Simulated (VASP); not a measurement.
**InSb: single point with PBE**

The system is InSb.

```
In Sb
1.0
     0.00000    3.27951    3.27951
     3.27951    0.00000    3.27951
     3.27951    3.27951    0.00000
In Sb
1 1
Direct
  0.00000 0.00000 0.00000
  0.25000 0.25000 0.25000
```

```yaml
Program: VASP 6.6.1
Task: single point
Functional: PBE
Potentials_or_basis: VASP PAW PBE potentials, release 64 (In_d, Sb)
Cutoff: 500 eV
k_mesh: 4 × 4 × 4
Occupations: methfessel-paxton, width 0.2 eV
Spin: no spin polarisation
```

| Property | Result |
| --- | --- |
| Pressure | 1.8 GPa |
| Band gap on the k mesh | zero (filled and empty bands touch) |

Levels at points of the mesh, in eV from the Fermi level:
| k point | band 5 | band 6 | band 7 | band 8 | band 9 | band 10 | band 11 | band 12 | band 13 | band 14 |
| --- | --- | --- | --- | --- | --- | --- | --- | --- | --- | --- |
| (0.00, 0.00, 0.00) | -14.53 | -10.53 | -0.45 | -0.04 | -0.04 | -0.04 | 2.90 | 2.90 | 2.90 | 5.66 |
| (0.50, 0.00, 0.00) | -14.52 | -9.25 | -5.51 | -1.00 | -1.00 | 0.42 | 3.74 | 3.74 | 6.06 | 8.04 |
| (0.50, 0.50, 0.00) | -14.52 | -8.68 | -5.82 | -2.19 | -2.19 | 1.30 | 1.35 | 7.88 | 7.88 | 8.54 |

Wall time 16 s on 1 thread of Intel(R) Xeon(R) Processor (Emerald Rapids), with other jobs on the host, peak memory 0.2 GiB.

Caveat: the k points lie up to 0.41 Å⁻¹ apart; semilocal functionals underestimate gaps, and a narrow one can read as zero; spin-orbit coupling is left out, which moves the levels of the heavy elements.
